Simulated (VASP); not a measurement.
Input of a VASP 6.6.1 run:

File INCAR:

```
PREC     = Accurate       # precision mode
ENCUT    = 800            # plane-wave cutoff, eV
EDIFF    = 1E-6           # SCF threshold, eV
ISMEAR   = 0              # smearing method
SIGMA    = 0.1            # smearing width, eV
LREAL    = F              # projectors in reciprocal space
LASPH    = T              # aspherical terms in the spheres
NELM     = 120            # most SCF steps
ALGO     = Normal         # electronic algorithm
ISIF     = 2              # what is computed and relaxed
LWAVE    = F              # write WAVECAR
LCHARG   = F              # write CHGCAR
GGA      = PE             # functional
NBANDS   = 54             # bands
GGA_COMPAT= F            
KPAR     = 8
```

The input KPOINTS:

```
regular mesh
0
Gamma
  8 8 8
```

File POSCAR:

```
Ti2W3C5
1.0
   -1.5419698186      1.5419698186     10.8696699261
    1.5419698186     -1.5419698186     10.8696699261
    1.5419698186      1.5419698186    -10.8696699261
Ti W C
2 3 5
Direct
    0.7985111774      0.7985111774      0.0000000000
    0.2014888226      0.2014888226      0.0000000000
    0.0000000000      0.0000000000      0.0000000000
    0.3970264272      0.3970264272      0.0000000000
    0.6029735728      0.6029735728      0.0000000000
    0.8982656455      0.8982656455      0.0000000000
    0.3001216686      0.3001216686      0.0000000000
    0.6998783314      0.6998783314      0.0000000000
    0.1017343545      0.1017343545      0.0000000000
    0.5000000000      0.5000000000      0.0000000000
```

Potentials or basis: VASP PAW PBE potentials, release 64 (Ti_sv, W_sv, C).

Run with:

```bash
$ cat potpaw_PBE.64/Ti_sv/POTCAR potpaw_PBE.64/W_sv/POTCAR potpaw_PBE.64/C/POTCAR > POTCAR
$ mpirun -np 8 vasp_std > vasp.out
```

(1) Estimate the pressure.

(2) Predict the largest force.

(3) Estimate the band gap on the k mesh.

## Answers

(1) 0.4 GPa.

(2) 0.020 eV/Å.

(3) zero (bands 43 and 44 overlap by 2.01 eV).

Caveat: spin-orbit coupling is left out, which moves the levels of the heavy elements.

Cost: the PBE single point behind this (10 atoms in its input) took 42 min of wall time on 8 MPI ranks of Intel Xeon Platinum 8375C (Ice Lake). The host was shared with other jobs.
